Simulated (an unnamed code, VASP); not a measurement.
Two plane-wave programs on ZnS

INCAR

```
SYSTEM = ZnS
PREC = Accurate ; ENCUT = 500
EDIFF = 1E-7 ; ISMEAR = -1
SIGMA = 0.05 ; LREAL = .FALSE.
LASPH = .TRUE. ; NELM = 120
ALGO = Normal ; ISIF = 3
LWAVE = .FALSE. ; LCHARG = .FALSE.
GGA = B5 ; ALDAX = 1.0
AGGAX = 1.0 ; AGGAC = 1.0
ALDAC = 0.0 ; IVDW = 12
VDW_S6 = 1.0 ; VDW_S8 = 2.6996
VDW_A1 = 0.4298 ; VDW_A2 = 4.2359
IBRION = 2 ; NSW = 60
EDIFFG = -0.01 ; GGA_COMPAT = .FALSE.
NELMIN = 4
```

Contents of KPOINTS:

```
regular mesh
0
G
  8 8 2
  0 0 0
```

POSCAR

```
ZnS
1.0
    3.8120000000      0.0000000000      0.0000000000
   -1.9060000000      3.3012888392      0.0000000000
    0.0000000000      0.0000000000     18.6899900000
Zn S
6 6
Direct
    0.3333333333      0.6666666667      0.8333300000
    0.6666666667      0.3333333333      0.3333300000
    0.6666666667      0.3333333333      0.6666700000
    0.3333333333      0.6666666667      0.1666700000
    0.0000000000      0.0000000000      0.5000000000
    0.0000000000      0.0000000000      0.0000000000
    0.3333333333      0.6666666667      0.9583300000
    0.6666666667      0.3333333333      0.4583300000
    0.6666666667      0.3333333333      0.7916700000
    0.3333333333      0.6666666667      0.2916700000
    0.0000000000      0.0000000000      0.6250000000
    0.0000000000      0.0000000000      0.1250000000
```

input.yaml

```yaml
crystal:
  lattice:
    - [3.812, 0.0, 0.0]
    - [-1.906, 3.3012888392, 0.0]
    - [0.0, 0.0, 18.68999]
  atoms:
    - { symbol: Zn, position: [0.3333333333, 0.6666666667, 0.83333] }
    - { symbol: Zn, position: [0.6666666667, 0.3333333333, 0.33333] }
    - { symbol: Zn, position: [0.6666666667, 0.3333333333, 0.66667] }
    - { symbol: Zn, position: [0.3333333333, 0.6666666667, 0.16667] }
    - { symbol: Zn, position: [0.0, 0.0, 0.5] }
    - { symbol: Zn, position: [0.0, 0.0, 0.0] }
    - { symbol: S, position: [0.3333333333, 0.6666666667, 0.95833] }
    - { symbol: S, position: [0.6666666667, 0.3333333333, 0.45833] }
    - { symbol: S, position: [0.6666666667, 0.3333333333, 0.79167] }
    - { symbol: S, position: [0.3333333333, 0.6666666667, 0.29167] }
    - { symbol: S, position: [0.0, 0.0, 0.625] }
    - { symbol: S, position: [0.0, 0.0, 0.125] }
hamiltonian:
  xc: blyp
  pseudopotentials: { kind: paw }
  dispersion: d3bj
kpoints:
  mp_grid: { grid: [8, 8, 2] }
scf:
  occupations: { method: fermi_dirac, width: 0.05 }
output:
  forces: true
  stress: true
relax:
  f_tol: 0.01
  max_steps: 40
  cell: { stress_tol: 0.05 }
```

Alike in both runs: task relaxation of cell and atoms; functional BLYP; dispersion D3(BJ); k mesh 8 × 8 × 2; occupations fermi-dirac, width 0.05 eV; no spin polarisation.

|  | VASP | unnamed code |
| --- | --- | --- |
| version | VASP 6.6.1 | unnamed code |
| potentials or method | VASP PAW PBE potentials, release 64 (Zn, S) | unnamed-code PAW |
| plane-wave cutoff (eV) | 500 | 420 |
| valence electrons in the cell | 108 | 108 |

```tsv
	VASP	unnamed code	unnamed code less VASP
relaxed volume (Å³/atom)	19.56	19.52	-0.031
relaxed length of the cell vector where the two differ most in proportion (Å)	3.806	3.804	-0.0021
```

VASP's potentials were made for PBE, not for BLYP.

Noted on the unnamed code's run: the plane-wave basis is chosen anew once the cell has moved, so the energies of steps on either side of that aren't comparable.

How long it took:

|  | VASP | unnamed code |
| --- | --- | --- |
| wall time | not given | 33 s |
| run on | 1 core | 4 threads |
| processor | Intel Xeon Platinum 8488C (Sapphire Rapids) | Intel Xeon at 2.7 GHz |
| launch command | `mpirun -np 1 vasp_std > vasp.out` | `dft run input.yaml --threads 4 --pin off --max-ram 11264MiB --backend cpu --events-out ev --progress --plain --runs-dir out` |

Each time is that of a single run on a host shared with other jobs, which can slow it. The unnamed code's time covers its whole relaxation, of 4 steps. The unnamed code was a development build.
